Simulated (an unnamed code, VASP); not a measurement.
## TaSe2: VASP beside the unnamed code

The input INCAR:

```
ALGO = Normal
DIPOL = 0.5 0.5 0.361
EDIFF = 1E-6
ENCUT = 400
GGA = PS
GGA_COMPAT = False
IDIPOL = 3
ISIF = 2
ISMEAR = 0
IVDW = 13
LASPH = True
LCHARG = False
LDIPOL = True
LREAL = False
LWAVE = False
NBANDS = 18
NELM = 120
NELMDL = -8
PREC = Accurate
SIGMA = 0.04
```

KPOINTS

```
k-points
0
Gamma
  12 12 1
```

File POSCAR:

```
TaSe2
1.0
    3.3818115583      0.0000000000      0.0000000000
   -1.6909057792      2.9287347203      0.0000000000
    0.0000000000      0.0000000000     25.0200000000
Se Ta
2 1
Direct
    0.6666666667      0.3333333333      0.2936091741
    0.6666666667      0.3333333333      0.4276915943
    0.3333333333      0.6666666667      0.3609192430
```

Input for the unnamed code:

```yaml
crystal:
  lattice:
    - [3.3818115583, 0.0, 0.0]
    - [-1.6909057792, 2.9287347203, 0.0]
    - [0.0, 0.0, 25.02]
  atoms:
    - { symbol: Se, position: [0.6666666667, 0.3333333333, 0.2936091741] }
    - { symbol: Ta, position: [0.3333333333, 0.6666666667, 0.360919243] }
    - { symbol: Se, position: [0.6666666667, 0.3333333333, 0.4276915943] }
basis:
  ecutwfc: 420
kpoints:
  mp_grid: { grid: [12, 12, 1] }
hamiltonian:
  xc: pbesol
  dispersion: d4
  pseudopotentials: { kind: paw, paw: { folder: soft_1 } }
scf:
  occupations: { method: gaussian, width: 0.04 }
  n_extra_bands: 7
  max_iter: 160
output:
  forces: true
  eigenvalues: true
  write_density: true
  write_potential: true
  elf: true
  volumetric_format: npy
efield:
  axis: 3
  dipole_correction: true
```

Alike in both runs: task single point; functional PBEsol; dispersion D4; k mesh 12 × 12 × 1; occupations gaussian, width 0.04 eV; no spin polarisation.

|  | VASP | unnamed code |
| --- | --- | --- |
| version | VASP 6.6.1 | unnamed code |
| potentials or method | VASP PAW PBE potentials, release 64 (Se, Ta_pv), cutoff 400 eV | scalar-relativistic, plane waves, PAW |
| valence electrons in the cell | 23 | 45 |

VASP gave:

| Item | Value |
| --- | --- |
| gap on the k mesh at the Fermi level (eV) | none |
| rms of the force components (eV/Å) | 0.063 |

Problem. What did the unnamed code give for the same quantities?

Solution. gap on the k mesh at the Fermi level (eV): none; rms of the force components (eV/Å): 0.060.

VASP's potentials were made for PBE, not for PBEsol, and the unnamed code warns of the same on its side. A gap of «none» marks a metal or a gap that the smearing closes. VASP's potentials hold 23 valence electrons a cell and the unnamed code's 45, so a difference there can come from the potentials and not from the codes.

Neither program's run includes spin-orbit coupling.

Time and hardware:

- unnamed code: 9.9 s of wall time on 2 threads of an Arm Neoverse V2, started by `dft run input.yaml --threads 2 --pin off --max-ram 5120MiB --backend cpu --events-out ev --progress --plain --runs-dir out`.

Each run was timed once on a host shared with other jobs, which can slow it. A time includes anything else that the run computed. The unnamed code was a development build.
